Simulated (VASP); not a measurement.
# GaSb in VASP: further runs

GaSb is run at these levels: PBE+D3(BJ); tasks: single point.

Everything below comes from runs of VASP 6.6.1. Logs are shortened: lines on timing, memory, paths and dates and some standing lists are left out, and cuts for length are marked.

**1. The cell of the first run**

The cell holds a slab with vacuum, 4 atoms: a = 4.349 Å, b = 4.349 Å, c = 18.910 Å, α = 90.00°, β = 90.00°, γ = 120.00°.

**2. Single point, PBE+D3(BJ) (layers slid over each other)**

The input, INCAR:

```
SYSTEM = GaSb
ALGO = Normal ; DIPOL = 0.5 0.5 0.381
EDIFF = 1E-6 ; ENCUT = 400
GGA = PE ; GGA_COMPAT = .FALSE.
IDIPOL = 3 ; ISIF = 2
ISMEAR = 0 ; IVDW = 12
LASPH = .TRUE. ; LCHARG = .FALSE.
LDIPOL = .TRUE. ; LREAL = .FALSE.
LWAVE = .FALSE. ; NBANDS = 26
NELM = 120 ; NELMDL = -8
PREC = Accurate ; SIGMA = 0.05
```

The input, KPOINTS:

```
k-points
0
G
  6 6 1
  0 0 0
```

The input, POSCAR:

```
GaSb
1.0
    4.3491655498      0.0000000000      0.0000000000
   -2.1745827749      3.7664878514      0.0000000000
    0.0000000000      0.0000000000     18.9102909690
Ga Sb
2 2
Direct
    0.3333333333      0.6666666667      0.2752546480
    1.1111111111      0.5555555556      0.5240686664
    0.6666666667      0.3333333333      0.2379656668
    0.7777777778      0.8888888889      0.4867796852
```

Potentials or basis: VASP PAW PBE potentials, release 64 (Ga_d, Sb).

The run is started by

```
cat potpaw_PBE.64/Ga_d/POTCAR potpaw_PBE.64/Sb/POTCAR > POTCAR
mpirun -np 1 vasp_std > vasp.out
```

OUTCAR:

```text
SYSTEM = GaSb
   EDIFF = 1E-6
   ENCUT = 400
   GGA = PE
   ISIF = 2
   ISMEAR = 0
   IVDW = 12
   LASPH = .TRUE.
   LREAL = .FALSE.
   NELM = 120
   NELMDL = -8
   PREC = Accurate
 IVDW          = 12

 ion  position               nearest neighbor table
   1  0.333  0.667  0.275-   3 2.61   3 2.61   3 2.61
   2  0.111  0.556  0.524-   4 2.61   4 2.61   4 2.61
   3  0.667  0.333  0.238-   1 2.61   1 2.61   1 2.61
   4  0.778  0.889  0.487-   2 2.61   2 2.61   2 2.61

  LATTYP: Found a hexagonal cell.
 ALAT       =     4.3491655498
 C/A-ratio  =     4.3480273980

  Lattice vectors:

 A1 = (   4.3491655498,   0.0000000000,   0.0000000000)
 A2 = (  -2.1745827749,   3.7664878514,   0.0000000000)
 A3 = (   0.0000000000,   0.0000000000,  18.9102909690)

Analysis of symmetry for initial positions (statically):
=====================================================================
 Subroutine PRICEL returns:
 Original cell was already a primitive cell.

 Routine SETGRP: Setting up the symmetry group for a
 hexagonal supercell.

 Subroutine GETGRP returns: Found  2 space group operations
 (whereof  2 operations were pure point group operations)
 out of a pool of 24 trial point group operations.

The static configuration has the point symmetry C_1h.

Analysis of symmetry for dynamics (positions and initial velocities):
=====================================================================
 Subroutine PRICEL returns:
 Original cell was already a primitive cell.

 Routine SETGRP: Setting up the symmetry group for a
 hexagonal supercell.

 Subroutine GETGRP returns: Found  2 space group operations
 (whereof  2 operations were pure point group operations)
 out of a pool of 24 trial point group operations.

The dynamic configuration has the point symmetry C_1h.

 Subroutine INISYM returns: Found  2 space group operations
 (whereof  2 operations are pure point group operations),
 and found     1 'primitive' translations

----------------------------------------------------------------------------------------

                                     Primitive cell

  volume of cell :     309.7710

  direct lattice vectors                    reciprocal lattice vectors
     4.349165550  0.000000000  0.000000000     0.229929164  0.132749665  0.000000000
    -2.174582775  3.766487851  0.000000000     0.000000000  0.265499330  0.000000000
     0.000000000  0.000000000 18.910290969     0.000000000  0.000000000  0.052881259

  length of vectors
     4.349165550  4.349165550 18.910290969     0.265499330  0.265499330  0.052881259

  position of ions in fractional coordinates (direct lattice)
     0.333333333  0.666666667  0.275254648
     0.111111111  0.555555556  0.524068666
     0.666666667  0.333333333  0.237965667
     0.777777778  0.888888889  0.486779685

  ion indices of the primitive-cell ions
   primitive index   ion index
                 1           1
                 2           2
                 3           3
                 4           4

----------------------------------------------------------------------------------------

 KPOINTS: k-points

Automatic generation of k-mesh.
 Grid dimensions read from file:
 generate k-points for:    6    6    1

 Generating k-lattice:

  Cartesian coordinates                     Fractional coordinates (reciprocal lattice)
     0.038321527  0.022124944  0.000000000     0.166666667  0.000000000  0.000000000
     0.000000000  0.044249888  0.000000000     0.000000000  0.166666667  0.000000000
     0.000000000  0.000000000  0.052881259     0.000000000  0.000000000  1.000000000

  Length of vectors
     0.044249888  0.044249888  0.052881259

  Shift w.r.t. Gamma in fractional coordinates (k-lattice)
     0.000000000  0.000000000  0.000000000

 Subroutine IBZKPT returns following result:
 ===========================================

 Found     13 irreducible k-points:

 Following reciprocal coordinates:
            Coordinates               Weight
  0.000000  0.000000  0.000000      1.000000
  0.166667 -0.000000  0.000000      2.000000
  0.000000  0.166667  0.000000      4.000000
  0.333333  0.000000  0.000000      2.000000
  0.000000  0.333333  0.000000      4.000000
  0.500000 -0.000000  0.000000      1.000000
  0.000000  0.500000  0.000000      2.000000
  0.166667  0.166667  0.000000      4.000000
 -0.166667  0.333333  0.000000      2.000000
  0.333333  0.166667  0.000000      4.000000
 -0.166667  0.500000  0.000000      4.000000
  0.500000  0.333333  0.000000      4.000000
  0.333333  0.333333  0.000000      2.000000
   k-points           NKPTS =     13   k-points in BZ     NKDIM =     13   number of bands    NBANDS=     26
   number of dos      NEDOS =    301   number of ions     NIONS =      4
   total plane-waves  NPLWV =  98784
   dimension x,y,z NGX =    28 NGY =   28 NGZ =  126
   dimension x,y,z NGXF=    56 NGYF=   56 NGZF=  252
   ions per type =               2   2
   NGX,Y,Z   is equivalent  to a cutoff of  10.70, 10.70, 11.08 a.u.
   NGXF,Y,Z  is equivalent  to a cutoff of  21.41, 21.41, 22.15 a.u.
 SYSTEM =  GaSb
   PREC   = accura    normal or accurate (medium, high low for compatibility)
   ISTART =      0    job   : 0-new  1-cont  2-samecut
   ICHARG =      2    charge: 1-file 2-atom 10-const
   ISPIN  =      1    spin polarized calculation?
   LNONCOLLINEAR =      F non collinear calculations
   LSORBIT =      F    spin-orbit coupling
   LASPH  =      T    aspherical Exc in radial PAW
   ENCUT  =  400.0 eV  29.40 Ry    5.42 a.u.   7.09  7.09 30.84*2*pi/ulx,y,z
   NELM   =    120;   NELMIN=  2; NELMDL= -8     # of ELM steps
   EDIFF  = 0.1E-05   stopping-criterion for ELM
   LREAL  =      F    real-space projection
   EDIFFG = 0.1E-04   stopping-criterion for IOM
   NSW    =      0    number of steps for IOM
   IBRION =     -1    ionic relax: 0-MD 1-quasi-New 2-CG
   NFREE  =      0    steps in history (QN), initial steepest desc. (CG)
   ISIF   =      2    stress and relaxation
   ISYM   =      2    0-nonsym 1-usesym 2-fastsym
   POTIM  = 0.5000    time-step for ionic-motion
   TEBEG  =    0.0;   TEEND  =   0.0 temperature during run
   PSTRESS=    0.0 pullay stress
   NELECT =      36.0000    total number of electrons
   NUPDOWN=      -1.0000    fix difference up-down
   EMIN   =  10.00;   EMAX   =-10.00  energy-range for DOS
   EFERMI =   0.00;   METHOD = LEGACY
   ISMEAR =     0;   SIGMA  =   0.05  broadening in eV -4-tet -1-fermi 0-gaus
   EFERMI_NEDOS =   21; number of points for ismear=-14 and -15
   IALGO  =     38    algorithm
   IMIX   =      4    mixing-type and parameters
     AMIX     =   0.40;   BMIX     =  1.00
     AMIX_MAG =   1.60;   BMIX_MAG =  1.00
  volume/ion in A,a.u.               =      77.44       522.61
  Fermi-wavevector in a.u.,A,eV,Ry     =   0.798906  1.509713  8.683919  0.638250
  Thomas-Fermi vector in A             =   1.905907
   LORBIT       =      0    0 simple, 1 ext, 2 COOP (PROOUT), +10 PAW based schemes
   GGA     = PE    functional components
   LHFCALC =     F    Hartree Fock is set to
   AEXX    =    0.0000 exact exchange contribution
   IVDW    =    12    specifies the selected vdW correction
   LEPSILON=     F    determine dielectric tensor
   LRPA    =     F    only Hartree local field effects (RPA)
 non-spin polarized calculation
 Gauss-broadening in eV      SIGMA  =   0.05
  energy-cutoff  :      400.00
  volume of cell :      309.77
 maximum number of plane-waves:      5661
   NGX = 15   NGY = 15   NGZ = 61

 number of electron      35.9999995 magnetization

 dipolmoment           0.000000      0.000000     -0.091794 electrons x Angstroem

 Free energy of the ion-electron system (eV)
  ---------------------------------------------------
  ext. energy  EPLUGINS =         0.00000000
  ---------------------------------------------------
  free energy    TOTEN  =       -13.20036985 eV

  energy without entropy =      -13.20036985  energy(sigma->0) =      -13.20036985

 E-fermi :  -1.0523     XC(G=0):  -4.2662

 val. band max:       -1.2578274016   @ k =   0.0000   0.0000   0.0000
 cond. band min:      -0.8502000914   @ k =   0.0000   0.0000   0.0000
 fundamental gap:      0.4076273101
 Fermi energy:        -1.0522977662

 k-point     1 :       0.0000    0.0000    0.0000
  band No.  band energies     occupation
      1     -16.3500      2.00000
      2     -16.2953      2.00000
      3     -16.2951      2.00000
      4     -16.2316      2.00000
      5     -16.2315      2.00000
      6     -15.8396      2.00000
[... 18 lines left out ...]
     25       2.9413      0.00000
     26       2.9532      0.00000

 k-point     2 :       0.1667   -0.0000    0.0000
  band No.  band energies     occupation
      1     -16.3456      2.00000
      2     -16.2991      2.00000
      3     -16.2954      2.00000
      4     -16.2339      2.00000
      5     -16.2274      2.00000
      6     -15.8352      2.00000
[... 18 lines left out ...]
     25       3.3156      0.00000
     26       3.3771      0.00000

 k-point     3 :       0.0000    0.1667    0.0000
  band No.  band energies     occupation
      1     -16.3455      2.00000
      2     -16.2992      2.00000
      3     -16.2953      2.00000
      4     -16.2341      2.00000
      5     -16.2273      2.00000
      6     -15.8352      2.00000
[... 253 lines left out ...]
 k-point    12 :       0.5000    0.3333    0.0000
  band No.  band energies     occupation
      1     -16.3297      2.00000
      2     -16.3123      2.00000
      3     -16.2970      2.00000
      4     -16.2407      2.00000
      5     -16.2155      2.00000
      6     -15.8195      2.00000
[... 18 lines left out ...]
     25       4.3216      0.00000
     26       4.9335      0.00000

 k-point    13 :       0.3333    0.3333    0.0000
  band No.  band energies     occupation
      1     -16.3227      2.00000
      2     -16.3176      2.00000
      3     -16.2982      2.00000
      4     -16.2411      2.00000
      5     -16.2147      2.00000
      6     -15.8124      2.00000
[... 18 lines left out ...]
     25       4.7016      0.00000
     26       4.9568      0.00000

------------------------ aborting loop because EDIFF is reached ----------------------------------------

 vacuum level on the upper side and lower side of the slab       (xc-potential included)        -0.497         0.481

 Edisp (eV)   -0.74208

 E8    (eV) :    -0.3563

  FORCE on cell =-STRESS in cart. coord.  units (eV):
  Direction    XX          YY          ZZ          XY          YZ          ZX
  --------------------------------------------------------------------------------------
  -------------------------------------------------------------------------------------
  Total      -0.19568    -0.12565    -0.79993    -0.06065    -0.00728    -0.01260
  in kB      -1.01209    -0.64986    -4.13733    -0.31370    -0.03764    -0.06519
  external pressure =       -1.93 kB  Pullay stress =        0.00 kB

 VOLUME and BASIS-vectors are now :
 -----------------------------------------------------------------------------
  energy-cutoff  :      400.00
  volume of cell :      309.77
      direct lattice vectors                 reciprocal lattice vectors
     4.349165550  0.000000000  0.000000000     0.229929164  0.132749665  0.000000000
    -2.174582775  3.766487851  0.000000000     0.000000000  0.265499330  0.000000000
     0.000000000  0.000000000 18.910290969     0.000000000  0.000000000  0.052881259

 POSITION                                       TOTAL-FORCE (eV/Angst)
 -----------------------------------------------------------------------------------
     -0.00000      2.51099      5.20515         0.017250      0.009959      0.146198
     -0.72486      2.09249      9.91029        -0.006191     -0.003574      0.002065
      2.17458      1.25550      4.50000        -0.012327     -0.007117      0.018977
      1.44972      3.34799      9.20515         0.001268      0.000732     -0.167241
 -----------------------------------------------------------------------------------
    total drift:                               -0.001283     -0.000744      0.000729

  FREE ENERGIE OF THE ION-ELECTRON SYSTEM (eV)
  ---------------------------------------------------
  free  energy   TOTEN  =       -13.9424545206 eV

  energy  without entropy=      -13.9424545204  energy(sigma->0) =      -13.94245452

 vacuum level on the upper side and lower side of the slab         2.836         3.834
```

Run time: 2.4 min. Hardware: 1 thread of Intel Xeon (Emerald Rapids), shared host; peak memory 0.32 GiB.

What came out:

```yaml
Free_energy: -13.9425 eV
Largest_force: 0.167 eV/Å
Band_gap_on_the_k_mesh: 0.41 eV
Dispersion_energy_per_atom: -0.186 eV
```

Forces in eV/Å, atoms in the order of the input:
```
Ga   0.017  0.010  0.146
Ga  -0.006 -0.004  0.002
Sb  -0.012 -0.007  0.019
Sb   0.001  0.001 -0.167
```

Caveat: the cell differs from its parent crystal (layers slid over each other); semilocal functionals underestimate gaps, and a narrow one can read as zero; spin-orbit coupling is left out, which moves the levels of the heavy elements.

[end of part 1 of 2]
